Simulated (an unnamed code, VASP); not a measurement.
Two plane-wave programs on SrMg3O4

```xyz
8
Lattice="3.1634 0.0000 0.0000 0.0000 3.1634 0.0000 0.0000 0.0000 9.4392" Properties=species:S:1:pos:R:3 pbc="T T T"
Sr    0.0000    0.0000   -0.0072
Mg    1.5817    1.5817    6.6355
Mg    0.0000    0.0000    4.5955
Mg    1.5817    1.5817    2.5209
O     0.0000    0.0000    2.6310
O     1.5817    1.5817    0.4989
O     0.0000    0.0000    6.8112
O     1.5817    1.5817    4.6870
```

Alike in both runs: functional PBEsol; k mesh 8 × 8 × 4; occupations gaussian, width 0.05 eV; no spin polarisation.

The unnamed code relaxed the structure, and its values are those at the end. VASP's run is a single point on that final structure, the one shown.

```csv
,VASP,unnamed code
version,VASP 6.6.1,unnamed code
potentials or method,"VASP PAW PBE potentials, release 64 (Sr_sv, Mg, O)","scalar-relativistic, plane waves, PAW"
plane-wave cutoff (eV),520,420
valence electrons in the cell,40,64
```

VASP gave:

- gap on the k mesh at the Fermi level (eV): 1.80
- least direct gap on the mesh (eV): 1.81
- pressure (GPa): 0.2
- rms of the force components (eV/Å): 0.024

Question: What did the unnamed code give for the same quantities?

Answer: gap on the k mesh at the Fermi level (eV): 1.85; least direct gap on the mesh (eV): 1.86; pressure (GPa): 0.0; rms of the force components (eV/Å): 0.001.

VASP's potentials were made for PBE, not for PBEsol. VASP's potentials hold 40 valence electrons a cell and the unnamed code's 64, so a difference there can come from the potentials and not from the codes.

Time and hardware:

|  | unnamed code | VASP |
| --- | --- | --- |
| wall time | 136 s | not given |
| run on | 2 threads | 1 core |
| processor | Arm Neoverse V1 | Intel Xeon Platinum 8488C (Sapphire Rapids) |
| launch command | `dft run input.yaml --threads 2 --pin off --max-ram 5120MiB --backend cpu --events-out ev --progress --plain --runs-dir out` | `mpirun -np 1 vasp_std > vasp.out` |

Each time is that of a single run on a host shared with other jobs, which can slow it. The unnamed code's time covers its whole relaxation, of 14 steps. The unnamed code was a development build. These times show the scale of the cost.
